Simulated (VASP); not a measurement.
Here is a VASP 6.6.1 calculation.

The input POSCAR:

```
Ca
1.0
   -2.3072000000      2.3072000000      2.2400000000
    2.3072000000     -2.3072000000      2.2400000000
    2.3072000000      2.3072000000     -2.2400000000
Ca
1
Direct
    0.0000000000      0.0000000000      0.0000000000
```

The input INCAR.step1:

```
PREC = Accurate
ENCUT = 520
ISMEAR = 0
SIGMA = 0.15
LREAL = F
LASPH = T
NELM = 100
NBANDS = 11
GGA = PE
ALGO = Normal
EDIFF = 1E-4
LWAVE = T
LCHARG = F
```

Contents of INCAR.step2:

```
PREC = Accurate
ENCUT = 520
EDIFF = 1E-6
ISMEAR = 0
SIGMA = 0.15
LREAL = F
LASPH = T
NELM = 100
ALGO = Normal
ISIF = 2
LWAVE = F
LCHARG = F
METAGGA = R2SCAN
LMIXTAU = T
NBANDS = 11
ISTART = 1
```

File KPOINTS:

```
Automatic mesh
0
Gamma
  16 16 16
```

Potentials or basis: VASP PAW PBE potentials, release 64 (Ca_sv).

Launch:

```sh
$ cat potpaw_PBE.64/Ca_sv/POTCAR > POTCAR
$ cp INCAR.step1 INCAR
$ mpirun -np 1 vasp_std > vasp.out
$ cp INCAR.step2 INCAR
$ mpirun -np 1 vasp_std > vasp.out
```

Problem. What does it give for the pressure?

Solution. -1.4 GPa.

Problem. Predict the band gap on the k mesh.

Solution. Zero (bands 5 and 6 overlap by 0.66 eV).

Caveat: the cell differs from its parent crystal (strain +0.030 along x and y, +0.000 along z); the PAW data sets were made with another functional, which shifts forces and pressure a little.

Time and hardware: the r2SCAN single point behind this needed 7 min on one MPI rank of Intel Xeon Platinum 8559C (Emerald Rapids). The host was shared, so the time is rough.
